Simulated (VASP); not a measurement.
Runs of VASP 6.6.1 on FeNi3. The structure is that of space group Pm-3m (No. 221), or close to it. The cells are those of the table. 

```tsv
cell	k mesh	cutoff (eV)	gap on the mesh (eV)	pressure (GPa)	moment (μB)
a = 3.481 Å, 4 atoms	12 × 12 × 12	520	none	(c)	4.74
a = 3.428 Å, 4 atoms	12 × 12 × 12	520	none	24.7	(b)
a = 3.473, b = 3.473, c = 3.622 Å, 4 atoms	14 × 14 × 14	600	none	3.8	4.77
a = 3.349 Å, 4 atoms	12 × 12 × 12	520	none	(a)	4.58
```

Alike in all rows: task single point; level PBE; potentials or basis VASP PAW PBE potentials, release 64 (Fe, Ni); spin collinear, ferromagnetic start; smearing gaussian 0.1 eV.

Question: Estimate the missing entries.

Answer: (a) 49.2; (b) 4.69; (c) 11.7.

Caveats: the cell stands under pressure (at least some runs); the stress differs along the axes, from -0 to 6 GPa (at least some runs).

A gap of «none» marks levels without a gap at the run's occupations.

Time and hardware: 4 timed runs behind this (PBE single point; inputs of 4 atoms) took 2.4 to 5.1 min of wall time each, on 1 to 4 MPI ranks of AMD EPYC 7R43 (Zen 3) or AMD EPYC 9R45 (Zen 5). Launch command of the longest: `mpirun -np 1 vasp_std > vasp.out`. The hosts were shared with other jobs.
